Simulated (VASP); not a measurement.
# TaO2 in VASP: a series of runs

The runs below take TaO2 through single point, with PBE+D3(BJ).

All numbers are computed with VASP 6.6.1; they aren't measurements. Logs are shortened: lines on timing, memory, paths and dates and some standing lists are left out, and cuts for length are marked.

## 1. The cell of the first run

The cell holds a slab with vacuum, 3 atoms: a = 3.025 Å, b = 3.025 Å, c = 32.000 Å, α = 90.00°, β = 90.00°, γ = 120.00°.

## 2. Single point, PBE+D3(BJ)

The input, INCAR:

```
PREC = Accurate
ENCUT = 520
EDIFF = 1E-6
ISMEAR = 0
SIGMA = 0.1
LREAL = F
LASPH = T
NELM = 120
ALGO = Normal
ISIF = 2
LWAVE = F
LCHARG = F
LDIPOL = T
IDIPOL = 3
DIPOL = 0.5 0.5 0.500
GGA = PE
IVDW = 12
NBANDS = 18
GGA_COMPAT = F
NELMDL = -8
```

The input, KPOINTS:

```
regular mesh
0
Gamma
  18 18 1
```

The input, POSCAR:

```
TaO2
1.0
    3.0250000000      0.0000000000      0.0000000000
   -1.5125000000      2.6197268464      0.0000000000
    0.0000000000      0.0000000000     32.0000000000
Ta O
1 2
Direct
    0.0000000000      0.0000000000      0.5000000000
    0.3333333333      0.6666666667      0.5398437500
    0.3333333333      0.6666666667      0.4601562500
```

Potentials or basis: VASP PAW PBE potentials, release 64 (Ta_pv, O).

The run is started by

```
$ cat potpaw_PBE.64/Ta_pv/POTCAR potpaw_PBE.64/O/POTCAR > POTCAR
$ mpirun -np 1 vasp_std > vasp.out
```

OUTCAR:

```text
PREC = Accurate
   ENCUT = 520
   EDIFF = 1E-6
   ISMEAR = 0
   LREAL = F
   LASPH = T
   NELM = 120
   ISIF = 2
   GGA = PE
   IVDW = 12
   NELMDL = -8
 IVDW          = 12

 ion  position               nearest neighbor table
   1  0.000  0.000  0.500-   2 2.16   3 2.16   2 2.16   3 2.16   2 2.16   3 2.16
   2  0.333  0.667  0.540-   1 2.16   1 2.16   1 2.16
   3  0.333  0.667  0.460-   1 2.16   1 2.16   1 2.16

  LATTYP: Found a hexagonal cell.
 ALAT       =     3.0250000000
 C/A-ratio  =    10.5785123967

  Lattice vectors:

 A1 = (   3.0250000000,   0.0000000000,   0.0000000000)
 A2 = (  -1.5125000000,   2.6197268464,   0.0000000000)
 A3 = (   0.0000000000,   0.0000000000,  32.0000000000)

Analysis of symmetry for initial positions (statically):
=====================================================================
 Subroutine PRICEL returns:
 Original cell was already a primitive cell.

 Routine SETGRP: Setting up the symmetry group for a
 hexagonal supercell.

 Subroutine GETGRP returns: Found 12 space group operations
 (whereof 12 operations were pure point group operations)
 out of a pool of 24 trial point group operations.

The static configuration has the point symmetry D_3h.

Analysis of symmetry for dynamics (positions and initial velocities):
=====================================================================
 Subroutine PRICEL returns:
 Original cell was already a primitive cell.

 Routine SETGRP: Setting up the symmetry group for a
 hexagonal supercell.

 Subroutine GETGRP returns: Found 12 space group operations
 (whereof 12 operations were pure point group operations)
 out of a pool of 24 trial point group operations.

The dynamic configuration has the point symmetry D_3h.

 Subroutine INISYM returns: Found 12 space group operations
 (whereof 12 operations are pure point group operations),
 and found     1 'primitive' translations

----------------------------------------------------------------------------------------

                                     Primitive cell

  volume of cell :     253.5896

  direct lattice vectors                    reciprocal lattice vectors
     3.025000000  0.000000000  0.000000000     0.330578512  0.190859593  0.000000000
    -1.512500000  2.619726846  0.000000000     0.000000000  0.381719186  0.000000000
     0.000000000  0.000000000 32.000000000     0.000000000  0.000000000  0.031250000

  length of vectors
     3.025000000  3.025000000 32.000000000     0.381719186  0.381719186  0.031250000

  position of ions in fractional coordinates (direct lattice)
     0.000000000  0.000000000  0.500000000
     0.333333333  0.666666667  0.539843750
     0.333333333  0.666666667  0.460156250

  ion indices of the primitive-cell ions
   primitive index   ion index
                 1           1
                 2           2
                 3           3

----------------------------------------------------------------------------------------

 KPOINTS: regular mesh

Automatic generation of k-mesh.
 Grid dimensions read from file:
 generate k-points for:   18   18    1

 Generating k-lattice:

  Cartesian coordinates                     Fractional coordinates (reciprocal lattice)
     0.018365473  0.010603311  0.000000000     0.055555556  0.000000000  0.000000000
     0.000000000  0.021206621  0.000000000     0.000000000  0.055555556  0.000000000
     0.000000000  0.000000000  0.031250000     0.000000000  0.000000000  1.000000000

  Length of vectors
     0.021206621  0.021206621  0.031250000

  Shift w.r.t. Gamma in fractional coordinates (k-lattice)
     0.000000000  0.000000000  0.000000000

 Subroutine IBZKPT returns following result:
 ===========================================

 Found     37 irreducible k-points:

 Following reciprocal coordinates:
            Coordinates               Weight
  0.000000  0.000000  0.000000      1.000000
  0.055556  0.000000  0.000000      6.000000
  0.111111  0.000000  0.000000      6.000000
  0.166667 -0.000000  0.000000      6.000000
  0.222222 -0.000000  0.000000      6.000000
  0.277778  0.000000  0.000000      6.000000
[... 16 lines left out ...]
  0.333333  0.111111  0.000000     12.000000
  0.388889  0.111111  0.000000     12.000000
 [... further k-points ...]
   k-points           NKPTS =     37   k-points in BZ     NKDIM =     37   number of bands    NBANDS=     18
   number of dos      NEDOS =    301   number of ions     NIONS =      3
   total plane-waves  NPLWV = 138240
   dimension x,y,z NGX =    24 NGY =   24 NGZ =  240
   dimension x,y,z NGXF=    48 NGYF=   48 NGZF=  480
   ions per type =               1   2
   NGX,Y,Z   is equivalent  to a cutoff of  13.19, 13.19, 12.47 a.u.
   NGXF,Y,Z  is equivalent  to a cutoff of  26.38, 26.38, 24.94 a.u.
 SYSTEM =  unknown system
   PREC   = accura    normal or accurate (medium, high low for compatibility)
   ISTART =      0    job   : 0-new  1-cont  2-samecut
   ICHARG =      2    charge: 1-file 2-atom 10-const
   ISPIN  =      1    spin polarized calculation?
   LNONCOLLINEAR =      F non collinear calculations
   LSORBIT =      F    spin-orbit coupling
   LASPH  =      T    aspherical Exc in radial PAW
   ENCUT  =  520.0 eV  38.22 Ry    6.18 a.u.   5.62  5.62 59.50*2*pi/ulx,y,z
   NELM   =    120;   NELMIN=  2; NELMDL= -8     # of ELM steps
   EDIFF  = 0.1E-05   stopping-criterion for ELM
   LREAL  =      F    real-space projection
   EDIFFG = 0.1E-04   stopping-criterion for IOM
   NSW    =      0    number of steps for IOM
   IBRION =     -1    ionic relax: 0-MD 1-quasi-New 2-CG
   NFREE  =      0    steps in history (QN), initial steepest desc. (CG)
   ISIF   =      2    stress and relaxation
   ISYM   =      2    0-nonsym 1-usesym 2-fastsym
   POTIM  = 0.5000    time-step for ionic-motion
   TEBEG  =    0.0;   TEEND  =   0.0 temperature during run
   PSTRESS=    0.0 pullay stress
   NELECT =      23.0000    total number of electrons
   NUPDOWN=      -1.0000    fix difference up-down
   EMIN   =  10.00;   EMAX   =-10.00  energy-range for DOS
   EFERMI =   0.00;   METHOD = LEGACY
   ISMEAR =     0;   SIGMA  =   0.10  broadening in eV -4-tet -1-fermi 0-gaus
   EFERMI_NEDOS =   21; number of points for ismear=-14 and -15
   IALGO  =     38    algorithm
   IMIX   =      4    mixing-type and parameters
     AMIX     =   0.40;   BMIX     =  1.00
     AMIX_MAG =   1.60;   BMIX_MAG =  1.00
  volume/ion in A,a.u.               =      84.53       570.44
  Fermi-wavevector in a.u.,A,eV,Ry     =   0.735541  1.389971  7.361035  0.541021
  Thomas-Fermi vector in A             =   1.828763
   LORBIT       =      0    0 simple, 1 ext, 2 COOP (PROOUT), +10 PAW based schemes
   GGA     = PE    functional components
   LHFCALC =     F    Hartree Fock is set to
   AEXX    =    0.0000 exact exchange contribution
   IVDW    =    12    specifies the selected vdW correction
   LEPSILON=     F    determine dielectric tensor
   LRPA    =     F    only Hartree local field effects (RPA)
 non-spin polarized calculation
 Gauss-broadening in eV      SIGMA  =   0.10
  energy-cutoff  :      520.00
  volume of cell :      253.59
 maximum number of plane-waves:      6891
 NGX is ok and might be reduce to    24
   NGX = 11   NGY = 11   NGZ =119

 dipolmoment           0.000000      0.000000      0.000000 electrons x Angstroem

 number of electron      23.0000002 magnetization

 dipolmoment           0.000000      0.000000     -0.000000 electrons x Angstroem

 Free energy of the ion-electron system (eV)
  ---------------------------------------------------
  ext. energy  EPLUGINS =         0.00000000
  ---------------------------------------------------
  free energy    TOTEN  =       -28.36480973 eV

  energy without entropy =      -28.34293400  energy(sigma->0) =      -28.35387186

 E-fermi :  -5.7022     XC(G=0):  -1.9772

 val. band max:       -5.7107749129   @ k =   0.3889   0.1667   0.0000
 cond. band min:      -5.6741567152   @ k =   0.3889   0.2222   0.0000
 fundamental gap:      0.0366181977
 Fermi energy:        -5.7021756251

 k-point     1 :       0.0000    0.0000    0.0000
  band No.  band energies     occupation
      1     -40.9231      2.00000
      2     -40.4898      2.00000
      3     -40.4898      2.00000
      4     -24.7104      2.00000
      5     -23.1937      2.00000
      6     -11.8213      2.00000
[... 10 lines left out ...]
     17      -1.4288      0.00000
     18       1.0587      0.00000

 k-point     2 :       0.0556    0.0000    0.0000
  band No.  band energies     occupation
      1     -40.9181      2.00000
      2     -40.5151      2.00000
      3     -40.4951      2.00000
      4     -24.6751      2.00000
      5     -23.2028      2.00000
      6     -11.7582      2.00000
[... 10 lines left out ...]
     17      -1.3635      0.00000
     18       1.1598      0.00000

 k-point     3 :       0.1111    0.0000    0.0000
  band No.  band energies     occupation
      1     -40.9035      2.00000
      2     -40.5870      2.00000
      3     -40.5101      2.00000
      4     -24.5746      2.00000
      5     -23.2289      2.00000
      6     -11.5808      2.00000
[... 10 lines left out ...]
     17      -1.1803      0.00000
     18       1.4196      0.00000

 k-point     4 :       0.1667   -0.0000    0.0000
  band No.  band energies     occupation
      1     -40.8810      2.00000
      2     -40.6955      2.00000
      3     -40.5331      2.00000
      4     -24.4236      2.00000
      5     -23.2692      2.00000
      6     -11.3413      2.00000
[... 375 lines left out ...]
      4     -23.8382      2.00000
      5     -23.4324      2.00000
      6     -11.4161      2.00000
[... 10 lines left out ...]
     17       2.0700      0.00000
     18       3.7031      0.00000

 k-point    23 :       0.3333    0.1111    0.0000
  band No.  band energies     occupation
      1     -41.1679      2.00000
      2     -40.7667      2.00000
      3     -40.6941      2.00000
      4     -23.7112      2.00000
      5     -23.4699      2.00000
      6     -11.5030      2.00000
[... 10 lines left out ...]
     17       3.1109      0.00000
     18       4.4715      0.00000

 k-point    24 :       0.3889    0.1111    0.0000
  band No.  band energies     occupation
      1     -41.2232      2.00000
      2     -40.7525      2.00000
      3     -40.7132      2.00000
      4     -23.6300      2.00000
      5     -23.4942      2.00000
      6     -11.5359      2.00000
[... 10 lines left out ...]
     17       4.1424      0.00000
     18       5.2942      0.00000

 [... further k-points ...]

------------------------ aborting loop because EDIFF is reached ----------------------------------------

 vacuum level on the upper side and lower side of the slab       (xc-potential included)        -0.007        -0.007

 Edisp (eV)   -0.40243

 E8    (eV) :    -0.1823

  FORCE on cell =-STRESS in cart. coord.  units (eV):
  Direction    XX          YY          ZZ          XY          YZ          ZX
  --------------------------------------------------------------------------------------
  -------------------------------------------------------------------------------------
  Total      -4.05763    -4.05763    -5.87843     0.00000    -0.00000    -0.00000
  in kB     -25.63608   -25.63608   -37.13991     0.00000    -0.00000    -0.00000
  external pressure =      -29.47 kB  Pullay stress =        0.00 kB

 VOLUME and BASIS-vectors are now :
 -----------------------------------------------------------------------------
  energy-cutoff  :      520.00
  volume of cell :      253.59
      direct lattice vectors                 reciprocal lattice vectors
     3.025000000  0.000000000  0.000000000     0.330578512  0.190859593  0.000000000
    -1.512500000  2.619726846  0.000000000     0.000000000  0.381719186  0.000000000
     0.000000000  0.000000000 32.000000000     0.000000000  0.000000000  0.031250000

 POSITION                                       TOTAL-FORCE (eV/Angst)
 -----------------------------------------------------------------------------------
      0.00000      0.00000     16.00000        -0.000000      0.000000     -0.000000
     -0.00000      1.74648     17.27500         0.000000      0.000000     -2.285075
     -0.00000      1.74648     14.72500         0.000000     -0.000000      2.285075
 -----------------------------------------------------------------------------------
    total drift:                                0.000000     -0.000000     -0.000000

  FREE ENERGIE OF THE ION-ELECTRON SYSTEM (eV)
  ---------------------------------------------------
  free  energy   TOTEN  =       -28.7672369299 eV

  energy  without entropy=      -28.7453612017  energy(sigma->0) =      -28.75629907

 vacuum level on the upper side and lower side of the slab         1.555         1.555
```

Wall time 7 min (1 thread of Intel Xeon 8259CL, shared host); peak memory 0.48 GiB.

Results:

| Item | Value |
| --- | --- |
| Free energy | -28.7672 eV |
| Largest force | 2.285 eV/Å |
| Band gap on the k mesh | zero (an odd number of electrons rules out a gap without spin polarisation) |
| Dispersion energy per atom | -0.134 eV |

Forces in eV/Å, atoms in the order of the input:
```
Ta   0.000  0.000  0.000
O    0.000  0.000 -2.285
O    0.000  0.000  2.285
```

Caveat: spin-orbit coupling is left out, which moves the levels of the heavy elements; an odd number of electrons without spin polarisation forces a metal; a magnetic or distorted state may lie lower.

## 3. Single point, PBE+D3(BJ)

The input, INCAR:

```
ALGO = Normal
DIPOL = 0.5 0.5 0.500
EDIFF = 1E-6
ENCUT = 520
GGA = PE
GGA_COMPAT = False
IDIPOL = 3
ISIF = 2
ISMEAR = 0
IVDW = 12
LASPH = True
LCHARG = True
LDIPOL = True
LELF = True
LREAL = False
LVACPOTAV = True
LVHAR = True
LWAVE = False
NBANDS = 18
NELM = 120
NELMDL = -8
PREC = Accurate
SIGMA = 0.1
```

The input, KPOINTS:

```
k-points
0
Gamma
  18 18 1
```

The input, POSCAR:

```
TaO2
1.0
    3.0250000000      0.0000000000      0.0000000000
   -1.5125000000      2.6197268464      0.0000000000
    0.0000000000      0.0000000000     32.0000000000
Ta O
1 2
Direct
    0.0000000000      0.0000000000      0.5000000000
    0.3333333333      0.6666666667      0.5350468750
    0.3333333333      0.6666666667      0.4649531250
```

Potentials or basis: VASP PAW PBE potentials, release 64 (Ta_pv, O).

The run is started by

```
$ cat potpaw_PBE.64/Ta_pv/POTCAR potpaw_PBE.64/O/POTCAR > POTCAR
$ mpirun -np 1 vasp_std > vasp.out
```

Run time: 6.9 min. Hardware: 1 thread of Intel Xeon 8259CL, shared host; peak memory 0.48 GiB.

It converged, with:

- Free energy: -28.9404 eV
- Largest force: 1.555 eV/Å
- Band gap on the k mesh: zero (an odd number of electrons rules out a gap without spin polarisation)
- Dispersion energy per atom: -0.137 eV
- Work function of the upper face: 6.50 eV
- Work function of the lower face: 6.50 eV

Forces on the atoms (eV/Å):
```
Ta   0.000  0.000  0.000
O    0.000  0.000  1.555
O    0.000  0.000 -1.555
```

Levels at points of the mesh, in eV from the Fermi level:
```tsv
k point	band 8	band 9	band 10	band 11	band 12	band 13	band 14	band 15
(0.00, 0.00, 0.00)	-5.50	-3.96	-3.96	-2.08	1.90	3.06	4.06	4.06
(0.50, 0.00, 0.00)	-5.14	-5.04	-3.70	-1.95	0.19	3.74	4.77	4.86
```

Caveat: spin-orbit coupling is left out, which moves the levels of the heavy elements; an odd number of electrons without spin polarisation forces a metal; a magnetic or distorted state may lie lower.

## 4. Single point, PBE+D3(BJ)

The input, INCAR:

```
SYSTEM = TaO2
PREC     = Accurate       ! precision mode
ENCUT    = 520            ! plane-wave cutoff, eV
EDIFF    = 1E-6           ! SCF threshold, eV
ISMEAR   = 0              ! smearing method
SIGMA    = 0.1            ! smearing width, eV
LREAL    = .False.        ! projectors in reciprocal space
LASPH    = .True.         ! aspherical terms in the spheres
NELM     = 120            ! most SCF steps
ALGO     = Normal         ! electronic algorithm
ISIF     = 2              ! what is computed and relaxed
LWAVE    = .False.        ! write WAVECAR
LCHARG   = .False.        ! write CHGCAR
LDIPOL   = .True.       
IDIPOL   = 3            
DIPOL    = 0.5 0.5 0.500
GGA      = PE             ! functional
IVDW     = 12             ! dispersion correction
NBANDS   = 18             ! bands
GGA_COMPAT= .False.      
NELMDL   = -8
```

The input, KPOINTS:

```
Automatic mesh
0
Gamma
  18 18 1
  0 0 0
```

The input, POSCAR:

```
TaO2
1.0
    3.0250000000      0.0000000000      0.0000000000
   -1.5125000000      2.6197268464      0.0000000000
    0.0000000000      0.0000000000     32.0000000000
Ta O
1 2
Direct
    0.0000000000      0.0000000000      0.5000000000
    0.3333333333      0.6666666667      0.5369687500
    0.3333333333      0.6666666667      0.4630312500
```

The run is started by

```
$ cat potpaw_PBE.64/Ta_pv/POTCAR potpaw_PBE.64/O/POTCAR > POTCAR
$ mpirun -np 1 vasp_std > vasp.out
```

Wall time 6.2 min (1 thread of Intel Xeon 8259CL, shared host); peak memory 0.47 GiB.

Results (log left out):

- Free energy: -29.0139 eV
- Largest force: 0.284 eV/Å
- Band gap on the k mesh: zero (an odd number of electrons rules out a gap without spin polarisation)
- Dispersion energy per atom: -0.136 eV

Forces in eV/Å, atoms in the order of the input:
```
Ta   0.000  0.000  0.000
O    0.000  0.000 -0.284
O    0.000  0.000  0.284
```

Levels at points of the mesh, in eV from the Fermi level:
| k point | band 7 | band 8 | band 9 | band 10 | band 11 | band 12 | band 13 | band 14 | band 15 | band 16 |
| --- | --- | --- | --- | --- | --- | --- | --- | --- | --- | --- |
| (0.00, 0.00, 0.00) | -4.91 | -4.91 | -3.57 | -3.57 | -2.10 | 1.80 | 3.11 | 3.70 | 3.70 | 4.27 |
| (0.50, 0.00, 0.00) | -4.93 | -4.81 | -4.73 | -3.30 | -2.04 | 0.18 | 4.01 | 4.70 | 4.94 | 6.45 |

Caveat: spin-orbit coupling is left out, which moves the levels of the heavy elements; an odd number of electrons without spin polarisation forces a metal; a magnetic or distorted state may lie lower.

(Part 1 of 2 ends here.)
